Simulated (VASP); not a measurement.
# CuF (P6_3/mmc) in VASP: notebook, part 2 of 2

VASP 6.6.1. Earlier steps stand in the parts before.

## (3) Single point, r2SCAN

This run uses another cell than the first one, of 13.55 Å³/atom.

The input, POSCAR:

```
CuF
1.0
    3.5086571413      0.0000000000      0.0000000000
   -1.7543285706      3.0385862175      0.0000000000
    0.0000000000      0.0000000000      5.0825199480
Cu F
2 2
Direct
    0.3333333333      0.6666666667      0.2500000000
    0.6666666667      0.3333333333      0.7500000000
    0.6666666667      0.3333333333      0.2500000000
    0.3333333333      0.6666666667      0.7500000000
```

The input, INCAR.step1:

```
SYSTEM = CuF
PREC = Accurate
ENCUT = 900
ISMEAR = -1
SIGMA = 0.02
LREAL = .FALSE.
LASPH = .TRUE.
NELM = 120
NBANDS = 34
GGA = PE
ALGO = Normal
EDIFF = 1E-5
LWAVE = .TRUE.
LCHARG = .FALSE.
GGA_COMPAT = .FALSE.
```

The input, INCAR.step2:

```
SYSTEM = CuF
PREC = Accurate
ENCUT = 900
EDIFF = 1E-6
ISMEAR = -1
SIGMA = 0.02
LREAL = .FALSE.
LASPH = .TRUE.
NELM = 120
ALGO = Normal
ISIF = 2
LWAVE = .FALSE.
LCHARG = .FALSE.
METAGGA = R2SCAN
LMIXTAU = .TRUE.
NBANDS = 34
ISTART = 1
GGA_COMPAT = .FALSE.
```

The input, KPOINTS:

```
regular mesh
0
G
  9 9 4
  0 0 0
```

Potentials or basis: VASP PAW PBE potentials, release 64 (Cu_sv_GW, F).

Command:

```
cat potpaw_PBE.64/Cu_sv_GW/POTCAR potpaw_PBE.64/F/POTCAR > POTCAR
cp INCAR.step1 INCAR
mpirun -np 1 vasp_std > vasp.out
cp INCAR.step2 INCAR
mpirun -np 1 vasp_std > vasp.out
```

OUTCAR:

```text
SYSTEM = CuF
   PREC = Accurate
   ENCUT = 900
   EDIFF = 1E-6
   ISMEAR = -1
   LREAL = .FALSE.
   LASPH = .TRUE.
   NELM = 120
   ISIF = 2
   METAGGA = R2SCAN
   ISTART = 1

 ion  position               nearest neighbor table
   1  0.333  0.667  0.250-   3 2.03   3 2.03   3 2.03
   2  0.667  0.333  0.750-   4 2.03   4 2.03   4 2.03
   3  0.667  0.333  0.250-   1 2.03   1 2.03   1 2.03
   4  0.333  0.667  0.750-   2 2.03   2 2.03   2 2.03

  LATTYP: Found a hexagonal cell.
 ALAT       =     3.5086571413
 C/A-ratio  =     1.4485655746

  Lattice vectors:

 A1 = (   3.5086571413,   0.0000000000,   0.0000000000)
 A2 = (  -1.7543285706,   3.0385862175,   0.0000000000)
 A3 = (   0.0000000000,   0.0000000000,   5.0825199480)

Analysis of symmetry for initial positions (statically):
=====================================================================
 Subroutine PRICEL returns:
 Original cell was already a primitive cell.

 Routine SETGRP: Setting up the symmetry group for a
 hexagonal supercell.

 Subroutine GETGRP returns: Found 24 space group operations
 (whereof 12 operations were pure point group operations)
 out of a pool of 24 trial point group operations.

The static configuration has the point symmetry D_3d.
 The point group associated with its full space group is D_6h.

Analysis of symmetry for dynamics (positions and initial velocities):
=====================================================================
 Subroutine PRICEL returns:
 Original cell was already a primitive cell.

 Routine SETGRP: Setting up the symmetry group for a
 hexagonal supercell.

 Subroutine GETGRP returns: Found 24 space group operations
 (whereof 12 operations were pure point group operations)
 out of a pool of 24 trial point group operations.

The dynamic configuration has the point symmetry D_3d.
 The point group associated with its full space group is D_6h.

 Subroutine INISYM returns: Found 24 space group operations
 (whereof 12 operations are pure point group operations),
 and found     1 'primitive' translations

----------------------------------------------------------------------------------------

                                     Primitive cell

  volume of cell :      54.1866

  direct lattice vectors                    reciprocal lattice vectors
     3.508657141  0.000000000  0.000000000     0.285009324  0.164550210  0.000000000
    -1.754328571  3.038586217  0.000000000     0.000000000  0.329100420  0.000000000
     0.000000000  0.000000000  5.082519948     0.000000000  0.000000000  0.196752794

  length of vectors
     3.508657141  3.508657141  5.082519948     0.329100420  0.329100420  0.196752794

  position of ions in fractional coordinates (direct lattice)
     0.333333333  0.666666667  0.250000000
     0.666666667  0.333333333  0.750000000
     0.666666667  0.333333333  0.250000000
     0.333333333  0.666666667  0.750000000

  ion indices of the primitive-cell ions
   primitive index   ion index
                 1           1
                 2           2
                 3           3
                 4           4

----------------------------------------------------------------------------------------

 KPOINTS: regular mesh

Automatic generation of k-mesh.
 Grid dimensions read from file:
 generate k-points for:    9    9    4

 Generating k-lattice:

  Cartesian coordinates                     Fractional coordinates (reciprocal lattice)
     0.031667703  0.018283357  0.000000000     0.111111111  0.000000000  0.000000000
     0.000000000  0.036566713  0.000000000     0.000000000  0.111111111  0.000000000
     0.000000000  0.000000000  0.049188198     0.000000000  0.000000000  0.250000000

  Length of vectors
     0.036566713  0.036566713  0.049188198

  Shift w.r.t. Gamma in fractional coordinates (k-lattice)
     0.000000000  0.000000000  0.000000000

 Subroutine IBZKPT returns following result:
 ===========================================

 Found     36 irreducible k-points:

 Following reciprocal coordinates:
            Coordinates               Weight
  0.000000  0.000000  0.000000      1.000000
  0.111111  0.000000  0.000000      6.000000
  0.222222  0.000000  0.000000      6.000000
  0.333333  0.000000  0.000000      6.000000
  0.444444  0.000000  0.000000      6.000000
  0.111111  0.111111  0.000000      6.000000
[... 16 lines left out ...]
  0.333333  0.222222  0.250000     24.000000
  0.333333  0.333333  0.250000      4.000000
 [... further k-points ...]
   k-points           NKPTS =     36   k-points in BZ     NKDIM =     36   number of bands    NBANDS=     34
   number of dos      NEDOS =    301   number of ions     NIONS =      4
   total plane-waves  NPLWV =  64800
   dimension x,y,z NGX =    36 NGY =   36 NGZ =   50
   dimension x,y,z NGXF=    72 NGYF=   72 NGZF=  100
   ions per type =               2   2
   NGX,Y,Z   is equivalent  to a cutoff of  17.06, 17.06, 16.35 a.u.
   NGXF,Y,Z  is equivalent  to a cutoff of  34.11, 34.11, 32.71 a.u.
 SYSTEM =  CuF
   PREC   = accura    normal or accurate (medium, high low for compatibility)
   ISTART =      1    job   : 0-new  1-cont  2-samecut
   ICHARG =      0    charge: 1-file 2-atom 10-const
   ISPIN  =      1    spin polarized calculation?
   LNONCOLLINEAR =      F non collinear calculations
   LSORBIT =      F    spin-orbit coupling
   LASPH  =      T    aspherical Exc in radial PAW
   ENCUT  =  900.0 eV  66.15 Ry    8.13 a.u.   8.58  8.58 12.43*2*pi/ulx,y,z
   NELM   =    120;   NELMIN=  2; NELMDL=  0     # of ELM steps
   EDIFF  = 0.1E-05   stopping-criterion for ELM
   LREAL  =      F    real-space projection
   EDIFFG = 0.1E-04   stopping-criterion for IOM
   NSW    =      0    number of steps for IOM
   IBRION =     -1    ionic relax: 0-MD 1-quasi-New 2-CG
   NFREE  =      0    steps in history (QN), initial steepest desc. (CG)
   ISIF   =      2    stress and relaxation
   ISYM   =      2    0-nonsym 1-usesym 2-fastsym
   POTIM  = 0.5000    time-step for ionic-motion
   TEBEG  =    0.0;   TEEND  =   0.0 temperature during run
   PSTRESS=    0.0 pullay stress
   NELECT =      52.0000    total number of electrons
   NUPDOWN=      -1.0000    fix difference up-down
   EMIN   =  10.00;   EMAX   =-10.00  energy-range for DOS
   EFERMI =   0.00;   METHOD = LEGACY
   ISMEAR =    -1;   SIGMA  =   0.02  broadening in eV -4-tet -1-fermi 0-gaus
   EFERMI_NEDOS =   21; number of points for ismear=-14 and -15
   IALGO  =     38    algorithm
   IMIX   =      4    mixing-type and parameters
     AMIX     =   0.40;   BMIX     =  1.00
     AMIX_MAG =   1.60;   BMIX_MAG =  1.00
  volume/ion in A,a.u.               =      13.55        91.42
  Fermi-wavevector in a.u.,A,eV,Ry     =   1.614775  3.051483 35.477179  2.607499
  Thomas-Fermi vector in A             =   2.709630
   LORBIT       =      0    0 simple, 1 ext, 2 COOP (PROOUT), +10 PAW based schemes
   METAGGA = R2SCAN    functional components
   LHFCALC =     F    Hartree Fock is set to
   AEXX    =    0.0000 exact exchange contribution
   IVDW    =     0    specifies the selected vdW correction
   LEPSILON=     F    determine dielectric tensor
   LRPA    =     F    only Hartree local field effects (RPA)
 non-spin polarized calculation
  energy-cutoff  :      900.00
  volume of cell :       54.19
 maximum number of plane-waves:      3351
 NGX is ok and might be reduce to    36

 number of electron      52.0000013 magnetization

 Free energy of the ion-electron system (eV)
  ---------------------------------------------------
  ext. energy  EPLUGINS =         0.00000000
  ---------------------------------------------------
  free energy    TOTEN  =       -31.74495898 eV

  energy without entropy =      -31.74093169  energy(sigma->0) =      -31.74294533

 E-fermi :   3.0926     XC(G=0): -10.8583

 val. band max:        3.0925191124   @ k =   0.0000   0.0000   0.0000
 cond. band min:       3.0953552408   @ k =   0.0000   0.0000   0.2500
 fundamental gap:      0.0028361285
 Fermi energy:         3.0925596404

 k-point     1 :       0.0000    0.0000    0.0000
  band No.  band energies     occupation
      1    -111.3872      2.00000
      2    -111.3869      2.00000
      3     -67.3449      2.00000
      4     -67.3407      2.00000
      5     -67.2767      2.00000
      6     -67.2767      2.00000
[... 877 lines left out ...]
     33      15.5924      0.00000
     34      16.2860      0.00000

 [... further k-points ...]

------------------------ aborting loop because EDIFF is reached ----------------------------------------

  FORCE on cell =-STRESS in cart. coord.  units (eV):
  Direction    XX          YY          ZZ          XY          YZ          ZX
  --------------------------------------------------------------------------------------
  -------------------------------------------------------------------------------------
  Total       -0.1240899     -0.1240899     -0.0880773     -0.0000000     -0.0000000      0.0000000
  in kB       -3.6690642     -3.6690642     -2.6042520     -0.0000000     -0.0000000      0.0000000
  external PRESSURE =      -3.3141268 kB  Pullay stress =       0.0000000 kB

 VOLUME and BASIS-vectors are now :
 -----------------------------------------------------------------------------
  energy-cutoff  :      900.00
  volume of cell :       54.19
      direct lattice vectors                 reciprocal lattice vectors
     3.508657141  0.000000000  0.000000000     0.285009324  0.164550210  0.000000000
    -1.754328571  3.038586217  0.000000000     0.000000000  0.329100420  0.000000000
     0.000000000  0.000000000  5.082519948     0.000000000  0.000000000  0.196752794

 POSITION                                       TOTAL-FORCE (eV/Angst)
 -----------------------------------------------------------------------------------
     -0.00000      2.02572      1.27063        -0.000000      0.000000      0.000000
      1.75433      1.01286      3.81189         0.000000     -0.000000      0.000000
      1.75433      1.01286      1.27063        -0.000000      0.000000      0.000000
     -0.00000      2.02572      3.81189        -0.000000      0.000000      0.000000
 -----------------------------------------------------------------------------------
    total drift:                                0.000001     -0.000000      0.000000

  FREE ENERGIE OF THE ION-ELECTRON SYSTEM (eV)
  ---------------------------------------------------
  free  energy   TOTEN  =       -31.7449589760 eV

  energy  without entropy=      -31.7409316852  energy(sigma->0) =      -31.74294533
```

Wall time 5.6 min (1 thread of Intel Xeon 6975P-C (Granite Rapids), shared host); peak memory 0.36 GiB.

Results:

| Quantity | Value |
| --- | --- |
| Free energy | -31.7450 eV |
| Pressure | -0.3 GPa |
| Band gap on the k mesh | zero (bands 26 and 27 overlap by 0.05 eV) |

Stress tensor (GPa, compression positive):
```
-0.37  0.00  0.00
 0.00 -0.37  0.00
 0.00  0.00 -0.26
```

Levels at points of the mesh, in eV from the Fermi level:
```
           k point  band 22  band 23  band 24  band 25  band 26  band 27  band 28  band 29  band 30  band 31
(0.00, 0.00, 0.00)    -0.86    -0.72     0.00     0.00     0.02     0.02     4.11     5.43    11.82    11.82
(0.00, 0.00, 0.50)    -0.80     0.01     0.01     0.01     0.01     0.81     0.81     9.89     9.89    11.89
```

Caveat: semilocal functionals underestimate gaps, and a narrow one can read as zero; the PAW data sets were made with another functional, which shifts forces and pressure a little.
